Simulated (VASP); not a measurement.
# Zr (I4/mmm) in VASP: further runs, part 2 of 3

VASP 6.6.1.

### 3 Single point, r2SCAN (strain +0.0150 x Voigt [0, 0, 1, 0, 0, 0])

Contents of POSCAR:

```
Zr
1.0
    0.0000000000      2.2550000000      2.2888250000
    2.2550000000      0.0000000000      2.2888250000
    2.2550000000      2.2550000000      0.0000000000
Zr
1
Direct
    0.0000000000      0.0000000000      0.0000000000
```

Contents of INCAR.step1:

```
SYSTEM = Zr
PREC = Accurate
ENCUT = 520
ISMEAR = 0
SIGMA = 0.15
LREAL = .FALSE.
LASPH = .TRUE.
NELM = 100
NBANDS = 12
GGA = PE
ALGO = Normal
EDIFF = 1E-4
LWAVE = .TRUE.
LCHARG = .FALSE.
```

Contents of INCAR.step2:

```
SYSTEM = Zr
PREC = Accurate
ENCUT = 520
EDIFF = 1E-7
ISMEAR = 0
SIGMA = 0.15
LREAL = .FALSE.
LASPH = .TRUE.
NELM = 100
ALGO = Normal
ISIF = 2
LWAVE = .FALSE.
LCHARG = .FALSE.
METAGGA = R2SCAN
LMIXTAU = .TRUE.
NBANDS = 12
ISTART = 1
```

Contents of KPOINTS:

```
Automatic mesh
0
G
  18 18 18
  0 0 0
```

Potentials or basis: VASP PAW PBE potentials, release 64 (Zr_sv).

Run with:

```sh
$ cat potpaw_PBE.64/Zr_sv/POTCAR > POTCAR
$ cp INCAR.step1 INCAR
$ mpirun -np 1 vasp_std > vasp.out
$ cp INCAR.step2 INCAR
$ mpirun -np 1 vasp_std > vasp.out
```

OUTCAR:

```text
SYSTEM = Zr
   PREC = Accurate
   ENCUT = 520
   EDIFF = 1E-7
   ISMEAR = 0
   LREAL = .FALSE.
   LASPH = .TRUE.
   NELM = 100
   ISIF = 2
   METAGGA = R2SCAN
   ISTART = 1

 ion  position               nearest neighbor table
   1  0.000  0.000  0.000-

  LATTYP: Found a body centered tetragonal cell.
 ALAT       =     3.1890515832
 C/A-ratio  =     1.4354267658

  Lattice vectors:

 A1 = (  -2.2550000000,   0.0000000000,   2.2888250000)
 A2 = (   2.2550000000,   0.0000000000,   2.2888250000)
 A3 = (   0.0000000000,   2.2550000000,  -2.2888250000)

Analysis of symmetry for initial positions (statically):
=====================================================================
 Subroutine PRICEL returns:
 Original cell was already a primitive cell.

 Routine SETGRP: Setting up the symmetry group for a
 body centered tetragonal supercell.

 Subroutine GETGRP returns: Found 16 space group operations
 (whereof 16 operations were pure point group operations)
 out of a pool of 16 trial point group operations.

The static configuration has the point symmetry D_4h.

Analysis of symmetry for dynamics (positions and initial velocities):
=====================================================================
 Subroutine PRICEL returns:
 Original cell was already a primitive cell.

 Routine SETGRP: Setting up the symmetry group for a
 body centered tetragonal supercell.

 Subroutine GETGRP returns: Found 16 space group operations
 (whereof 16 operations were pure point group operations)
 out of a pool of 16 trial point group operations.

The dynamic configuration has the point symmetry D_4h.

 Subroutine INISYM returns: Found 16 space group operations
 (whereof 16 operations are pure point group operations),
 and found     1 'primitive' translations

----------------------------------------------------------------------------------------

                                     Primitive cell

  volume of cell :      23.2775

  direct lattice vectors                    reciprocal lattice vectors
     0.000000000  2.255000000  2.288825000    -0.221729490  0.221729490  0.218452700
     2.255000000  0.000000000  2.288825000     0.221729490 -0.221729490  0.218452700
     2.255000000  2.255000000  0.000000000     0.221729490  0.221729490 -0.218452700

  length of vectors
     3.213058493  3.213058493  3.189051583     0.382164252  0.382164252  0.382164252

  position of ions in fractional coordinates (direct lattice)
     0.000000000  0.000000000  0.000000000

  ion indices of the primitive-cell ions
   primitive index   ion index
                 1           1

----------------------------------------------------------------------------------------

 KPOINTS: Automatic mesh

Automatic generation of k-mesh.
 Grid dimensions read from file:
 generate k-points for:   18   18   18

 Generating k-lattice:

  Cartesian coordinates                     Fractional coordinates (reciprocal lattice)
    -0.012318305  0.012318305  0.012136261     0.055555556  0.000000000  0.000000000
     0.012318305 -0.012318305  0.012136261     0.000000000  0.055555556  0.000000000
     0.012318305  0.012318305 -0.012136261    -0.000000000 -0.000000000  0.055555556

  Length of vectors
     0.021231347  0.021231347  0.021231347

  Shift w.r.t. Gamma in fractional coordinates (k-lattice)
     0.000000000  0.000000000  0.000000000

 Subroutine IBZKPT returns following result:
 ===========================================

 Found    480 irreducible k-points:

 Following reciprocal coordinates:
            Coordinates               Weight
  0.000000  0.000000  0.000000      1.000000
  0.055556  0.000000  0.000000      8.000000
  0.111111  0.000000  0.000000      8.000000
  0.166667  0.000000  0.000000      8.000000
  0.222222  0.000000  0.000000      8.000000
  0.277778  0.000000  0.000000      8.000000
[... 16 lines left out ...]
 -0.277778  0.055556  0.000000      8.000000
 -0.222222  0.055556  0.000000      8.000000
 [... further k-points ...]
   k-points           NKPTS =    480   k-points in BZ     NKDIM =    480   number of bands    NBANDS=     12
   number of dos      NEDOS =    301   number of ions     NIONS =      1
   total plane-waves  NPLWV =  13824
   dimension x,y,z NGX =    24 NGY =   24 NGZ =   24
   dimension x,y,z NGXF=    48 NGYF=   48 NGZF=   48
   ions per type =               1
   NGX,Y,Z   is equivalent  to a cutoff of  12.42, 12.42, 12.51 a.u.
   NGXF,Y,Z  is equivalent  to a cutoff of  24.84, 24.84, 25.02 a.u.
 SYSTEM =  Zr
   PREC   = accura    normal or accurate (medium, high low for compatibility)
   ISTART =      1    job   : 0-new  1-cont  2-samecut
   ICHARG =      0    charge: 1-file 2-atom 10-const
   ISPIN  =      1    spin polarized calculation?
   LNONCOLLINEAR =      F non collinear calculations
   LSORBIT =      F    spin-orbit coupling
   LASPH  =      T    aspherical Exc in radial PAW
   ENCUT  =  520.0 eV  38.22 Ry    6.18 a.u.   5.97  5.97  5.93*2*pi/ulx,y,z
   NELM   =    100;   NELMIN=  2; NELMDL=  0     # of ELM steps
   EDIFF  = 0.1E-06   stopping-criterion for ELM
   LREAL  =      F    real-space projection
   EDIFFG = 0.1E-05   stopping-criterion for IOM
   NSW    =      0    number of steps for IOM
   IBRION =     -1    ionic relax: 0-MD 1-quasi-New 2-CG
   NFREE  =      0    steps in history (QN), initial steepest desc. (CG)
   ISIF   =      2    stress and relaxation
   ISYM   =      2    0-nonsym 1-usesym 2-fastsym
   POTIM  = 0.5000    time-step for ionic-motion
   TEBEG  =    0.0;   TEEND  =   0.0 temperature during run
   PSTRESS=    0.0 pullay stress
   NELECT =      12.0000    total number of electrons
   NUPDOWN=      -1.0000    fix difference up-down
   EMIN   =  10.00;   EMAX   =-10.00  energy-range for DOS
   EFERMI =   0.00;   METHOD = LEGACY
   ISMEAR =     0;   SIGMA  =   0.15  broadening in eV -4-tet -1-fermi 0-gaus
   EFERMI_NEDOS =   21; number of points for ismear=-14 and -15
   IALGO  =     38    algorithm
   IMIX   =      4    mixing-type and parameters
     AMIX     =   0.40;   BMIX     =  1.00
     AMIX_MAG =   1.60;   BMIX_MAG =  1.00
  volume/ion in A,a.u.               =      23.28       157.08
  Fermi-wavevector in a.u.,A,eV,Ry     =   1.312673  2.480593 23.444355  1.723111
  Thomas-Fermi vector in A             =   2.443049
   LORBIT       =      0    0 simple, 1 ext, 2 COOP (PROOUT), +10 PAW based schemes
   METAGGA = R2SCAN    functional components
   LHFCALC =     F    Hartree Fock is set to
   AEXX    =    0.0000 exact exchange contribution
   IVDW    =     0    specifies the selected vdW correction
   LEPSILON=     F    determine dielectric tensor
   LRPA    =     F    only Hartree local field effects (RPA)
 non-spin polarized calculation
 Gauss-broadening in eV      SIGMA  =   0.15
  energy-cutoff  :      520.00
  volume of cell :       23.28
 maximum number of plane-waves:       638
   NGX = 11   NGY = 11   NGZ = 11

 number of electron      12.0000000 magnetization

 Free energy of the ion-electron system (eV)
  ---------------------------------------------------
  ext. energy  EPLUGINS =         0.00000000
  ---------------------------------------------------
  free energy    TOTEN  =       -22.70207882 eV

  energy without entropy =      -22.68694631  energy(sigma->0) =      -22.69451257

 E-fermi :   8.9025     XC(G=0): -11.9673

 val. band max:        8.8999992284   @ k =  -0.3333  -0.0000   0.1111
 cond. band min:       8.9187492172   @ k =  -0.2778   0.4444   0.2778
 fundamental gap:      0.0187499888
 Fermi energy:         8.9024500055

 k-point     1 :       0.0000    0.0000    0.0000
  band No.  band energies     occupation
      1     -41.4861      2.00000
      2     -18.2854      2.00000
      3     -18.2837      2.00000
      4     -18.2837      2.00000
      5       3.0135      2.00000
      6       9.9348      0.00000
      7      10.0893      0.00000
      8      10.0893      0.00000
      9      12.5313      0.00000
     10      12.7491      0.00000
     11      19.7755      0.00000
     12      24.0692      0.00000
[... 331 lines left out ...]
 k-point    24 :      -0.2222    0.0556    0.0000
  band No.  band energies     occupation
      1     -41.4114      2.00000
      2     -18.7871      2.00000
      3     -18.3830      2.00000
      4     -18.3295      2.00000
      5       4.7471      2.00000
      6       8.8823      1.15063
      7      10.2760      0.00000
      8      10.5633      0.00000
      9      12.2054      0.00000
     10      12.9407      0.00000
     11      20.5668      0.00000
     12      23.0726      0.00000

 [... further k-points ...]
[... 5 lines left out ...]
  --------------------------------------------------------------------------------------
  -------------------------------------------------------------------------------------
  Total        0.0529145      0.0529145     -0.0257225      0.0000000     -0.0000000      0.0000000
  in kB        3.6420806      3.6420806     -1.7704673      0.0000000     -0.0000000      0.0000000
  external PRESSURE =       1.8378980 kB  Pullay stress =       0.0000000 kB

 VOLUME and BASIS-vectors are now :
 -----------------------------------------------------------------------------
  energy-cutoff  :      520.00
  volume of cell :       23.28
      direct lattice vectors                 reciprocal lattice vectors
     0.000000000  2.255000000  2.288825000    -0.221729490  0.221729490  0.218452700
     2.255000000  0.000000000  2.288825000     0.221729490 -0.221729490  0.218452700
     2.255000000  2.255000000  0.000000000     0.221729490  0.221729490 -0.218452700

 POSITION                                       TOTAL-FORCE (eV/Angst)
 -----------------------------------------------------------------------------------
      0.00000      0.00000      0.00000         0.000000      0.000000      0.000000
 -----------------------------------------------------------------------------------
    total drift:                                0.000000      0.000000      0.000000

  FREE ENERGIE OF THE ION-ELECTRON SYSTEM (eV)
  ---------------------------------------------------
  free  energy   TOTEN  =       -22.7020788180 eV

  energy  without entropy=      -22.6869463123  energy(sigma->0) =      -22.69451257
```

OSZICAR.step1:

```text
N       E                     dE             d eps       ncg     rms          rms(c)
DAV:   1     0.875344844635E+02    0.87534E+02   -0.68922E+03 11528   0.996E+02
DAV:   2    -0.578699090810E+01   -0.93321E+02   -0.90655E+02 13252   0.270E+02
DAV:   3    -0.875507421675E+01   -0.29681E+01   -0.29262E+01 17260   0.413E+01
DAV:   4    -0.882757571890E+01   -0.72502E-01   -0.72448E-01 13440   0.600E+00
DAV:   5    -0.882898489488E+01   -0.14092E-02   -0.14091E-02 16800   0.638E-01    0.101E+01
DAV:   6    -0.854059365864E+01    0.28839E+00   -0.38090E-01 12656   0.571E+00    0.402E+00
DAV:   7    -0.848693727198E+01    0.53656E-01   -0.20369E-01 13860   0.399E+00    0.718E-01
DAV:   8    -0.849001077170E+01   -0.30735E-02   -0.12518E-02 13796   0.128E+00    0.909E-02
DAV:   9    -0.849001211062E+01   -0.13389E-05   -0.42673E-04 15136   0.180E-01
   1 F= -.84900121E+01 E0= -.84819981E+01  d E =-.160281E-01
```

Run time: 1.9 min. Hardware: 1 thread of Intel Xeon 6975P-C (Granite Rapids), shared host; peak memory 0.24 GiB.

Results:

```yaml
Free_energy: -22.7021 eV
Pressure: 0.2 GPa
Band_gap_on_the_k_mesh: zero (bands 6 and 7 overlap by 1.65 eV)
```

Stress tensor (GPa, compression positive):
```
 0.36  0.00  0.00
 0.00  0.36  0.00
 0.00  0.00 -0.18
```

Caveat: the cell differs from its parent crystal (strain +0.0150 x Voigt [0, 0, 1, 0, 0, 0]); the PAW data sets were made with another functional, which shifts forces and pressure a little.

(Part 2 of 3 ends here.)
